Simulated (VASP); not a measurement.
A run of VASP 6.6.1 is set up as follows.

File INCAR:

```
SYSTEM = Fe
PREC = Accurate
ENCUT = 600
EDIFF = 1E-6
ISMEAR = -1
SIGMA = 0.1
LREAL = .False.
LASPH = .True.
NELM = 120
ALGO = Normal
ISIF = 2
LWAVE = .False.
LCHARG = .False.
GGA = B5
ALDAX = 1.0
AGGAX = 1.0
AGGAC = 1.0
ALDAC = 0.0
NBANDS = 10
GGA_COMPAT = .False.
```

Contents of KPOINTS:

```
Automatic mesh
0
Gamma
  26 26 26
  0 0 0
```

POSCAR

```
Fe
1.0
   -1.3997115493      1.3997115493      1.3997115493
    1.3997115493     -1.3997115493      1.3997115493
    1.3997115493      1.3997115493     -1.3997115493
Fe
1
Direct
    0.0000000000      0.0000000000      0.0000000000
```

Potentials or basis: VASP PAW PBE potentials, release 64 (Fe).

Run with:

```sh
$ cat potpaw_PBE.64/Fe/POTCAR > POTCAR
$ mpirun -np 1 vasp_std > vasp.out
```

Q: What does it give for the band gap on the k mesh?

A: Zero (bands 4 and 5 overlap by 1.94 eV).

Q: What does it give for the pressure?

A: 0.1 GPa.

Caveat: the PAW data sets were made with another functional, which shifts forces and pressure a little; the run has no spin polarisation. Spin polarisation is off, so any magnetic state and its effect on volume and gap are missing.

The BLYP single point behind this took 47 s of wall time on one MPI rank of Intel Xeon 8481C. The host was shared with other jobs, which can slow a run.
